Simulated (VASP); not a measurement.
# C in VASP: single point with HSE06

Aim: the single point of C with HSE06.

Program: VASP 6.6.1. These are calculated values, not measurements. Logs are shortened: lines on timing, memory, paths and dates and some standing lists are left out, and cuts for length are marked.

## 1. The cell of the first run

The cell holds a sheet with vacuum, 2 atoms: a = 2.457 Å, b = 2.457 Å, c = 16.000 Å, α = 90.00°, β = 90.00°, γ = 120.00°.

## 2. Single point, HSE06

POSCAR reads:

```
C
1.0
    2.4568680629      0.0000000000      0.0000000000
   -1.2284340314      2.1277101562      0.0000000000
    0.0000000000      0.0000000000     16.0000000000
C
2
Direct
    0.3333333333      0.6666666667      0.5000000000
    0.6666666667      0.3333333333      0.5000000000
```

INCAR.step1 reads:

```
  ALGO = Normal
  DIPOL = 0.5 0.5 0.500
  EDIFF = 1E-5
  ENCUT = 520
  GGA = PE
  GGA_COMPAT = False
  IDIPOL = 3
  ISIF = 2
  ISMEAR = 0
  LASPH = True
  LCHARG = False
  LDIPOL = True
  LREAL = False
  LWAVE = True
  NBANDS = 11
  NELM = 120
  NELMDL = -8
  PREC = Accurate
  SIGMA = 0.03
```

INCAR.step2 reads:

```
  ALGO = Normal
  DIPOL = 0.5 0.5 0.500
  EDIFF = 1E-6
  ENCUT = 520
  GGA = PE
  GGA_COMPAT = False
  HFSCREEN = 0.2079
  IDIPOL = 3
  ISIF = 2
  ISMEAR = 0
  ISTART = 1
  LASPH = True
  LCHARG = False
  LDIPOL = True
  LHFCALC = True
  LREAL = False
  LWAVE = False
  NBANDS = 11
  NELM = 120
  PREC = Accurate
  PRECFOCK = Normal
  SIGMA = 0.03
```

KPOINTS reads:

```
k-points
0
Gamma
  12 12 1
```

Potentials or basis: VASP PAW PBE potentials, release 64 (C).

Command:

```bash
$ cat potpaw_PBE.64/C/POTCAR > POTCAR
$ cp INCAR.step1 INCAR
$ mpirun -np 1 vasp_std > vasp.out
$ cp INCAR.step2 INCAR
$ mpirun -np 1 vasp_std > vasp.out
```

OUTCAR:

```text
EDIFF = 1E-6
   ENCUT = 520
   GGA = PE
   HFSCREEN = 0.2079
   ISIF = 2
   ISMEAR = 0
   ISTART = 1
   LASPH = True
   LHFCALC = True
   LREAL = False
   NELM = 120
   PREC = Accurate
   PRECFOCK = Normal

 ion  position               nearest neighbor table
   1  0.333  0.667  0.500-   2 1.42   2 1.42   2 1.42
   2  0.667  0.333  0.500-   1 1.42   1 1.42   1 1.42

  LATTYP: Found a hexagonal cell.
 ALAT       =     2.4568680629
 C/A-ratio  =     6.5123562155

  Lattice vectors:

 A1 = (   2.4568680629,   0.0000000000,   0.0000000000)
 A2 = (  -1.2284340314,   2.1277101562,   0.0000000000)
 A3 = (   0.0000000000,   0.0000000000,  16.0000000000)

Analysis of symmetry for initial positions (statically):
=====================================================================
 Subroutine PRICEL returns:
 Original cell was already a primitive cell.

 Routine SETGRP: Setting up the symmetry group for a
 hexagonal supercell.

 Subroutine GETGRP returns: Found 24 space group operations
 (whereof 24 operations were pure point group operations)
 out of a pool of 24 trial point group operations.

The static configuration has the point symmetry D_6h.

Analysis of symmetry for dynamics (positions and initial velocities):
=====================================================================
 Subroutine PRICEL returns:
 Original cell was already a primitive cell.

 Routine SETGRP: Setting up the symmetry group for a
 hexagonal supercell.

 Subroutine GETGRP returns: Found 24 space group operations
 (whereof 24 operations were pure point group operations)
 out of a pool of 24 trial point group operations.

The dynamic configuration has the point symmetry D_6h.

 Subroutine INISYM returns: Found 24 space group operations
 (whereof 24 operations are pure point group operations),
 and found     1 'primitive' translations

----------------------------------------------------------------------------------------

                                     Primitive cell

  volume of cell :      83.6401

  direct lattice vectors                    reciprocal lattice vectors
     2.456868063  0.000000000  0.000000000     0.407022263  0.234994413  0.000000000
    -1.228434031  2.127710156  0.000000000     0.000000000  0.469988827  0.000000000
     0.000000000  0.000000000 16.000000000     0.000000000  0.000000000  0.062500000

  length of vectors
     2.456868063  2.456868063 16.000000000     0.469988827  0.469988827  0.062500000

  position of ions in fractional coordinates (direct lattice)
     0.333333333  0.666666667  0.500000000
     0.666666667  0.333333333  0.500000000

  ion indices of the primitive-cell ions
   primitive index   ion index
                 1           1
                 2           2

----------------------------------------------------------------------------------------

 KPOINTS: k-points

Automatic generation of k-mesh.
 Grid dimensions read from file:
 generate k-points for:   12   12    1

 Generating k-lattice:

  Cartesian coordinates                     Fractional coordinates (reciprocal lattice)
     0.033918522  0.019582868  0.000000000     0.083333333  0.000000000  0.000000000
     0.000000000  0.039165736  0.000000000     0.000000000  0.083333333  0.000000000
     0.000000000  0.000000000  0.062500000     0.000000000  0.000000000  1.000000000

  Length of vectors
     0.039165736  0.039165736  0.062500000

  Shift w.r.t. Gamma in fractional coordinates (k-lattice)
     0.000000000  0.000000000  0.000000000

 Subroutine IBZKPT returns following result:
 ===========================================

 Found     19 irreducible k-points:

 Following reciprocal coordinates:
            Coordinates               Weight
  0.000000  0.000000  0.000000      1.000000
  0.083333 -0.000000  0.000000      6.000000
  0.166667 -0.000000  0.000000      6.000000
  0.250000 -0.000000  0.000000      6.000000
  0.333333 -0.000000  0.000000      6.000000
  0.416667  0.000000  0.000000      6.000000
[... 11 lines left out ...]
  0.333333  0.250000  0.000000     12.000000
  0.333333  0.333333  0.000000      2.000000
   k-points           NKPTS =     19   k-points in BZ     NKDIM =    144   number of bands    NBANDS=     11
   number of dos      NEDOS =    301   number of ions     NIONS =      2
   total plane-waves  NPLWV =  38880
   dimension x,y,z NGX =    18 NGY =   18 NGZ =  120
   dimension x,y,z NGXF=    36 NGYF=   36 NGZF=  240
   ions per type =               2
   NGX,Y,Z   is equivalent  to a cutoff of  12.18, 12.18, 12.47 a.u.
   NGXF,Y,Z  is equivalent  to a cutoff of  24.36, 24.36, 24.94 a.u.
 SYSTEM =  unknown system
   PREC   = accura    normal or accurate (medium, high low for compatibility)
   ISTART =      1    job   : 0-new  1-cont  2-samecut
   ICHARG =      0    charge: 1-file 2-atom 10-const
   ISPIN  =      1    spin polarized calculation?
   LNONCOLLINEAR =      F non collinear calculations
   LSORBIT =      F    spin-orbit coupling
   LASPH  =      T    aspherical Exc in radial PAW
   ENCUT  =  520.0 eV  38.22 Ry    6.18 a.u.   4.57  4.57 29.75*2*pi/ulx,y,z
   NELM   =    120;   NELMIN=  2; NELMDL=  0     # of ELM steps
   EDIFF  = 0.1E-05   stopping-criterion for ELM
   LREAL  =      F    real-space projection
   EDIFFG = 0.1E-04   stopping-criterion for IOM
   NSW    =      0    number of steps for IOM
   IBRION =     -1    ionic relax: 0-MD 1-quasi-New 2-CG
   NFREE  =      0    steps in history (QN), initial steepest desc. (CG)
   ISIF   =      2    stress and relaxation
   ISYM   =      3    0-nonsym 1-usesym 2-fastsym
   POTIM  = 0.5000    time-step for ionic-motion
   TEBEG  =    0.0;   TEEND  =   0.0 temperature during run
   PSTRESS=    0.0 pullay stress
   NELECT =       8.0000    total number of electrons
   NUPDOWN=      -1.0000    fix difference up-down
   EMIN   =  10.00;   EMAX   =-10.00  energy-range for DOS
   EFERMI =   0.00;   METHOD = LEGACY
   ISMEAR =     0;   SIGMA  =   0.03  broadening in eV -4-tet -1-fermi 0-gaus
   EFERMI_NEDOS =   21; number of points for ismear=-14 and -15
   IALGO  =     38    algorithm
   IMIX   =      1    mixing-type and parameters
     AMIX     =   0.40;   BMIX     =  1.00
     AMIX_MAG =   1.60;   BMIX_MAG =  1.00
  volume/ion in A,a.u.               =      41.82       282.22
  Fermi-wavevector in a.u.,A,eV,Ry     =   0.748687  1.414813  7.626496  0.560532
  Thomas-Fermi vector in A             =   1.845032
   LORBIT       =      0    0 simple, 1 ext, 2 COOP (PROOUT), +10 PAW based schemes
   GGA     = PE    functional components
   LHFCALC =     T    Hartree Fock is set to
   PRECFOCK=normal    Normal, Fast or Accurate (Low or Medium for compatibility)
   ENCUT4O =  -1.0   cutoff for four orbital integrals eV
   NKREDX  =     1    reduce k-point grid by
   NKREDY  =     1    reduce k-point grid by
   NKREDZ  =     1    reduce k-point grid by
   AEXX    =    0.2500 exact exchange contribution
   HFSCREEN=    0.2079 screening length (either q_TF or 0.3 A-1)
   HFSCREENC=   0.2079 screening length for correlation (either q_TF or 0.3 A-1)
   ENCUTFOCK=  -1.0 apply spherical cutoff to Coloumb kernel
   IVDW    =     0    specifies the selected vdW correction
   LEPSILON=     F    determine dielectric tensor
   LRPA    =     F    only Hartree local field effects (RPA)
 non-spin polarized calculation
 Gauss-broadening in eV      SIGMA  =   0.03
  energy-cutoff  :      520.00
  volume of cell :       83.64
 maximum number of plane-waves:      2290
  NGX = 14; NGY = 14; NGZ = 96

 number of electron       7.9999997 magnetization

 dipolmoment           0.000000      0.000000      0.000000 electrons x Angstroem

 Free energy of the ion-electron system (eV)
  ---------------------------------------------------
  ext. energy  EPLUGINS =         0.00000000
  ---------------------------------------------------
  free energy    TOTEN  =       -21.16219562 eV

  energy without entropy =      -21.16172546  energy(sigma->0) =      -21.16196054

 E-fermi :  -2.3813     XC(G=0):  -2.1904

 val. band max:       -2.3813537737   @ k =   0.3333   0.3333   0.0000
 cond. band min:      -2.3813348745   @ k =   0.3333   0.3333   0.0000
 fundamental gap:      0.0000188993
 Fermi energy:        -2.3813443240

 k-point     1 :       0.0000    0.0000    0.0000
  band No.  band energies     occupation
      1     -24.5430      2.00000
      2     -11.3231      2.00000
      3      -6.4010      2.00000
      4      -6.4010      2.00000
      5       1.1416      0.00000
      6       2.0087      0.00000
      7       2.3474      0.00000
      8       4.0001      0.00000
      9       4.7778      0.00000
     10       6.9146      0.00000
     11       6.9147      0.00000

 k-point     2 :       0.0833   -0.0000    0.0000
  band No.  band energies     occupation
      1     -24.3630      2.00000
      2     -11.1017      2.00000
      3      -7.1074      2.00000
      4      -6.7663      2.00000
      5       1.3680      0.00000
      6       2.2364      0.00000
      7       2.5768      0.00000
      8       4.2269      0.00000
      9       5.0030      0.00000
     10       6.9650      0.00000
     11       7.6637      0.00000

 k-point     3 :       0.1667   -0.0000    0.0000
  band No.  band energies     occupation
      1     -23.8247      2.00000
      2     -10.4411      2.00000
      3      -8.8985      2.00000
      4      -7.6282      2.00000
      5       2.0473      0.00000
      6       2.9182      0.00000
      7       3.2653      0.00000
      8       4.9055      0.00000
      9       5.6767      0.00000
     10       6.8904      0.00000
     11       8.3605      0.00000
[... 197 lines left out ...]
 k-point    18 :       0.3333    0.2500    0.0000
  band No.  band energies     occupation
      1     -18.2770      2.00000
      2     -16.2085      2.00000
      3     -13.6254      2.00000
      4      -4.0344      2.00000
      5      -0.8023      0.00000
      6       9.0155      0.00000
      7       9.3906      0.00000
      8      10.8063      0.00000
      9      10.9349      0.00000
     10      10.9952      0.00000
     11      11.6184      0.00000

 k-point    19 :       0.3333    0.3333    0.0000
  band No.  band energies     occupation
      1     -16.9412      2.00000
      2     -16.9412      2.00000
      3     -14.5825      2.00000
      4      -2.3814      1.00036
      5      -2.3813      0.99964
      6       8.7401      0.00000
      7      11.2929      0.00000
      8      11.2929      0.00000
      9      11.6392      0.00000
     10      12.9252      0.00000
     11      12.9252      0.00000

------------------------ aborting loop because EDIFF is reached ----------------------------------------

 vacuum level on the upper side and lower side of the slab       (xc-potential included)        -0.002        -0.002

  FORCE on cell =-STRESS in cart. coord.  units (eV):
  Direction    XX          YY          ZZ          XY          YZ          ZX
  --------------------------------------------------------------------------------------
  -------------------------------------------------------------------------------------
  Total       -0.3066635     -0.3066635     -0.0321284     -0.0000000      0.0000000      0.0000000
  in kB       -5.8743315     -5.8743315     -0.6154401     -0.0000000      0.0000000      0.0000000
  external PRESSURE =      -4.1213677 kB  Pullay stress =       0.0000000 kB

 VOLUME and BASIS-vectors are now :
 -----------------------------------------------------------------------------
  energy-cutoff  :      520.00
  volume of cell :       83.64
      direct lattice vectors                 reciprocal lattice vectors
     2.456868063  0.000000000  0.000000000     0.407022263  0.234994413  0.000000000
    -1.228434031  2.127710156  0.000000000     0.000000000  0.469988827  0.000000000
     0.000000000  0.000000000 16.000000000     0.000000000  0.000000000  0.062500000

 POSITION                                       TOTAL-FORCE (eV/Angst)
 -----------------------------------------------------------------------------------
     -0.00000      1.41847      8.00000         0.000000     -0.000000      0.000000
      1.22843      0.70924      8.00000        -0.000000      0.000000      0.000000
 -----------------------------------------------------------------------------------
    total drift:                               -0.000000     -0.000000      0.000000

  FREE ENERGIE OF THE ION-ELECTRON SYSTEM (eV)
  ---------------------------------------------------
  free  energy   TOTEN  =       -21.1621956178 eV

  energy  without entropy=      -21.1617254599  energy(sigma->0) =      -21.16196054

 vacuum level on the upper side and lower side of the slab         1.884         1.884
```

Wall time 14 min (1 thread of Oxide Virtual Turin-like, shared host); peak memory 0.27 GiB.

What came out:

* Free energy: -21.1622 eV
* Band gap on the k mesh: zero (filled and empty bands touch)

Caveat: the PAW data sets were made with another functional, which shifts forces and pressure a little.
